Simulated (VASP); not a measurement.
A run of VASP 6.6.1 is set up as follows.

Contents of POSCAR:

```
AlP
1.0
    0.0000000000      2.7255000000      2.7255000000
    2.7255000000      0.0000000000      2.7255000000
    2.7255000000      2.7255000000      0.0000000000
P Al
1 1
Direct
    0.7500000000      0.7500000000      0.7500000000
    0.0000000000      0.0000000000      0.0000000000
```

File INCAR.step1:

```
  ALGO = Normal
  EDIFF = 1E-8
  ENCUT = 500
  GGA = PE
  ISMEAR = 0
  LASPH = T
  LCHARG = F
  LREAL = F
  LWAVE = T
  NELM = 60
  PREC = Accurate
  SIGMA = 0.01
```

Contents of INCAR.step2:

```
  ALGO = Exact
  EDIFF = 1E-8
  ENCUT = 500
  GGA = PE
  ISMEAR = 0
  ISTART = 1
  LASPH = T
  LCHARG = F
  LOPTICS = T
  LREAL = F
  LWAVE = T
  NBANDS = 124
  NELM = 1
  PREC = Accurate
  SIGMA = 0.01
```

INCAR.step3

```
  ALGO = EVGW0
  EDIFF = 1E-8
  ENCUT = 500
  ENCUTGW = 120.0
  GGA = PE
  ISMEAR = 0
  ISTART = 1
  LASPH = T
  LCHARG = F
  LREAL = F
  LWAVE = F
  NBANDS = 124
  NBANDSGW = 12
  NELMGW = 1
  NOMEGA = 96
  OMEGAMAX = 20
  PREC = Accurate
  PRECFOCK = Fast
  SIGMA = 0.01
```

File KPOINTS:

```
k-points
0
Gamma
  6 6 6
```

Potentials or basis: VASP PAW PBE potentials, release 64 (P_GW, Al_GW).

Command:

```sh
$ cat potpaw_PBE.64/P_GW/POTCAR potpaw_PBE.64/Al_GW/POTCAR > POTCAR
$ cp INCAR.step1 INCAR
$ mpirun -np 1 vasp_std > vasp.out
$ cp INCAR.step2 INCAR
$ mpirun -np 1 vasp_std > vasp.out
$ cp INCAR.step3 INCAR
$ mpirun -np 1 vasp_std > vasp.out
```

Task: Estimate the quasiparticle gap.

Result: 2.28 eV.

Task: Predict the least direct quasiparticle gap.

Result: 4.28 eV.

Task: What does it give for the least direct gap of the starting levels on the mesh?

Result: 3.34 eV.

Task: Estimate the band gap of the starting levels on the mesh.

Result: 1.57 eV.

Caveat: bands, screening cutoff and mesh are small and nothing is extrapolated, so the quasiparticle values aren't converged.

The VASP run behind this (2 atoms in its input) took 3.6 min of wall time on one MPI rank of Intel Xeon 6975P-C (Granite Rapids). The host was shared with other jobs.
